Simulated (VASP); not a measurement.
# Ge4S3 (Pm-3m) in VASP: single point with PBE

Aim: the single point of Ge4S3 with PBE.

Everything below comes from runs of VASP 6.6.1. Logs are shortened: lines on timing, memory, paths and dates and some standing lists are left out, and cuts for length are marked.

### Step 1. The cell of the first run

Symmetry: Pm-3m, No. 221, cubic system. Conventional cell: a = 5.350 Å, b = 5.350 Å, c = 5.350 Å, α = 90.00°, β = 90.00°, γ = 90.00°. Within 3.5 Å of Ge (site symmetry 4/mmm) lie 4 S at 2.67 Å. Ge (site symmetry m-3m) has 6 S at 2.67 Å within 3.5 Å. Within 3.5 Å of S (site symmetry 4/mmm) lie 6 Ge at 2.67 Å.

The cell was generated, and may not be a known phase.

### Step 2. Single point, PBE

INCAR

```
ALGO = Normal
EDIFF = 1E-6
ENCUT = 500
GGA = PE
GGA_COMPAT = False
ISIF = 2
ISMEAR = 0
LASPH = True
LCHARG = False
LREAL = False
LWAVE = False
NBANDS = 46
NELM = 120
PREC = Accurate
SIGMA = 0.2
```

KPOINTS

```
k-points
0
Gamma
  3 3 3
```

POSCAR

```
Ge4S3
1.0
    5.3495793426      0.0000000000      0.0000000000
    0.0000000000      5.3495793426      0.0000000000
    0.0000000000      0.0000000000      5.3495793426
Ge S
4 3
Direct
    0.0000000000      0.5000000000      0.5000000000
    0.5000000000      0.0000000000      0.5000000000
    0.5000000000      0.5000000000      0.0000000000
    0.0000000000      0.0000000000      0.0000000000
    0.5000000000      0.0000000000      0.0000000000
    0.0000000000      0.5000000000      0.0000000000
    0.0000000000      0.0000000000      0.5000000000
```

Potentials or basis: VASP PAW PBE potentials, release 64 (Ge_d, S).

Run with:

```
> cat potpaw_PBE.64/Ge_d/POTCAR potpaw_PBE.64/S/POTCAR > POTCAR
> mpirun -np 1 vasp_std > vasp.out
```

OUTCAR:

```text
EDIFF = 1E-6
   ENCUT = 500
   GGA = PE
   ISIF = 2
   ISMEAR = 0
   LASPH = True
   LREAL = False
   NELM = 120
   PREC = Accurate

 ion  position               nearest neighbor table
   1  0.000  0.500  0.500-   6 2.67   7 2.67   6 2.67   7 2.67
   2  0.500  0.000  0.500-   5 2.67   7 2.67   5 2.67   7 2.67
   3  0.500  0.500  0.000-   5 2.67   6 2.67   5 2.67   6 2.67
   4  0.000  0.000  0.000-   5 2.67   6 2.67   7 2.67   7 2.67   6 2.67   5 2.67
   5  0.500  0.000  0.000-   2 2.67   3 2.67   4 2.67   2 2.67   3 2.67   4 2.67
   6  0.000  0.500  0.000-   1 2.67   3 2.67   4 2.67   1 2.67   4 2.67   3 2.67
   7  0.000  0.000  0.500-   1 2.67   2 2.67   4 2.67   4 2.67   1 2.67   2 2.67

  LATTYP: Found a simple cubic cell.
 ALAT       =     5.3495793426

  Lattice vectors:

 A1 = (   5.3495793426,   0.0000000000,   0.0000000000)
 A2 = (   0.0000000000,   5.3495793426,   0.0000000000)
 A3 = (   0.0000000000,   0.0000000000,   5.3495793426)

Analysis of symmetry for initial positions (statically):
=====================================================================
 Subroutine PRICEL returns:
 Original cell was already a primitive cell.

 Routine SETGRP: Setting up the symmetry group for a
 simple cubic supercell.

 Subroutine GETGRP returns: Found 48 space group operations
 (whereof 48 operations were pure point group operations)
 out of a pool of 48 trial point group operations.

The static configuration has the point symmetry O_h .

Analysis of symmetry for dynamics (positions and initial velocities):
=====================================================================
 Subroutine PRICEL returns:
 Original cell was already a primitive cell.

 Routine SETGRP: Setting up the symmetry group for a
 simple cubic supercell.

 Subroutine GETGRP returns: Found 48 space group operations
 (whereof 48 operations were pure point group operations)
 out of a pool of 48 trial point group operations.

The dynamic configuration has the point symmetry O_h .

 Subroutine INISYM returns: Found 48 space group operations
 (whereof 48 operations are pure point group operations),
 and found     1 'primitive' translations

----------------------------------------------------------------------------------------

                                     Primitive cell

  volume of cell :     153.0943

  direct lattice vectors                    reciprocal lattice vectors
[... 81 lines left out ...]
   NFREE  =      0    steps in history (QN), initial steepest desc. (CG)
   ISIF   =      2    stress and relaxation
   ISYM   =      2    0-nonsym 1-usesym 2-fastsym
   POTIM  = 0.5000    time-step for ionic-motion
   TEBEG  =    0.0;   TEEND  =   0.0 temperature during run
   PSTRESS=    0.0 pullay stress
   NELECT =      74.0000    total number of electrons
   NUPDOWN=      -1.0000    fix difference up-down
   EMIN   =  10.00;   EMAX   =-10.00  energy-range for DOS
   EFERMI =   0.00;   METHOD = LEGACY
   ISMEAR =     0;   SIGMA  =   0.20  broadening in eV -4-tet -1-fermi 0-gaus
   EFERMI_NEDOS =   21; number of points for ismear=-14 and -15
   IALGO  =     38    algorithm
   IMIX   =      4    mixing-type and parameters
     AMIX     =   0.40;   BMIX     =  1.00
     AMIX_MAG =   1.60;   BMIX_MAG =  1.00
  volume/ion in A,a.u.               =      21.87       147.59
  Fermi-wavevector in a.u.,A,eV,Ry     =   1.284791  2.427903 22.458968  1.650688
  Thomas-Fermi vector in A             =   2.416964
   LORBIT       =      0    0 simple, 1 ext, 2 COOP (PROOUT), +10 PAW based schemes
   GGA     = PE    functional components
   LHFCALC =     F    Hartree Fock is set to
   AEXX    =    0.0000 exact exchange contribution
   IVDW    =     0    specifies the selected vdW correction
   LEPSILON=     F    determine dielectric tensor
   LRPA    =     F    only Hartree local field effects (RPA)
 non-spin polarized calculation
 Gauss-broadening in eV      SIGMA  =   0.20
  energy-cutoff  :      500.00
  volume of cell :      153.09
 maximum number of plane-waves:      3896
 NGX is ok and might be reduce to    40

 number of electron      73.9999891 magnetization

 Free energy of the ion-electron system (eV)
  ---------------------------------------------------
  ext. energy  EPLUGINS =         0.00000000
  ---------------------------------------------------
  free energy    TOTEN  =       -30.46980159 eV

  energy without entropy =      -30.42074854  energy(sigma->0) =      -30.44527506

 E-fermi :   5.1671     XC(G=0):  -9.9397

 val. band max:        5.1372985895   @ k =   0.3333   0.3333   0.0000
 cond. band min:       5.8327524036   @ k =   0.3333   0.0000   0.0000
 fundamental gap:      0.6954538141
 Fermi energy:         5.1670571047

 k-point     1 :       0.0000    0.0000    0.0000
  band No.  band energies     occupation
      1     -19.9131      2.00000
      2     -19.9131      2.00000
      3     -19.8992      2.00000
      4     -19.8992      2.00000
      5     -19.8992      2.00000
      6     -19.8942      2.00000
[... 185 lines left out ...]
     45       7.4712      0.00000
     46       8.1084      0.00000

------------------------ aborting loop because EDIFF is reached ----------------------------------------

  FORCE on cell =-STRESS in cart. coord.  units (eV):
  Direction    XX          YY          ZZ          XY          YZ          ZX
  --------------------------------------------------------------------------------------
  -------------------------------------------------------------------------------------
  Total       -0.2606427     -0.2606427     -0.2606427      0.0000000     -0.0000000      0.0000000
  in kB       -2.7277044     -2.7277044     -2.7277044      0.0000000     -0.0000000      0.0000000
  external PRESSURE =      -2.7277044 kB  Pullay stress =       0.0000000 kB

 VOLUME and BASIS-vectors are now :
 -----------------------------------------------------------------------------
  energy-cutoff  :      500.00
  volume of cell :      153.09
      direct lattice vectors                 reciprocal lattice vectors
     5.349579343  0.000000000  0.000000000     0.186930586  0.000000000  0.000000000
     0.000000000  5.349579343  0.000000000     0.000000000  0.186930586  0.000000000
     0.000000000  0.000000000  5.349579343     0.000000000  0.000000000  0.186930586

 POSITION                                       TOTAL-FORCE (eV/Angst)
 -----------------------------------------------------------------------------------
      0.00000      2.67479      2.67479         0.000000      0.000000      0.000000
      2.67479      0.00000      2.67479         0.000000      0.000000      0.000000
      2.67479      2.67479      0.00000         0.000000      0.000000      0.000000
      0.00000      0.00000      0.00000         0.000000      0.000000      0.000000
      2.67479      0.00000      0.00000         0.000000      0.000000      0.000000
      0.00000      2.67479      0.00000         0.000000      0.000000      0.000000
      0.00000      0.00000      2.67479         0.000000      0.000000      0.000000
 -----------------------------------------------------------------------------------
    total drift:                               -0.000000      0.000000     -0.000000

  FREE ENERGIE OF THE ION-ELECTRON SYSTEM (eV)
  ---------------------------------------------------
  free  energy   TOTEN  =       -30.4698015883 eV

  energy  without entropy=      -30.4207485367  energy(sigma->0) =      -30.44527506
```

stdout:

```text
POSCAR found type information on POSCAR GeS
 POSCAR found :  2 types and       7 ions
 scaLAPACK will be used
 LDA part: xc-table for (Slater+PW92), standard interpolation
 POSCAR, INCAR and KPOINTS ok, starting setup
 FFT: planning ... GRIDC
 FFT: planning ... GRID_SOFT
 FFT: planning ... GRID
 WAVECAR not read
 entering main loop
```

Run time: 37 s. Hardware: 1 thread of Intel Xeon (Emerald Rapids), shared host; peak memory 0.24 GiB.

What came out:

* Free energy: -30.4698 eV
* Pressure: -0.3 GPa
* Band gap on the k mesh: zero (bands 37 and 38 overlap by 1.37 eV)

Caveat: the k points lie up to 0.39 Å⁻¹ apart, too coarse for converged energies and pressures of a metal.

The gap in the log of VASP goes by the Fermi energy; the results here count the filled bands.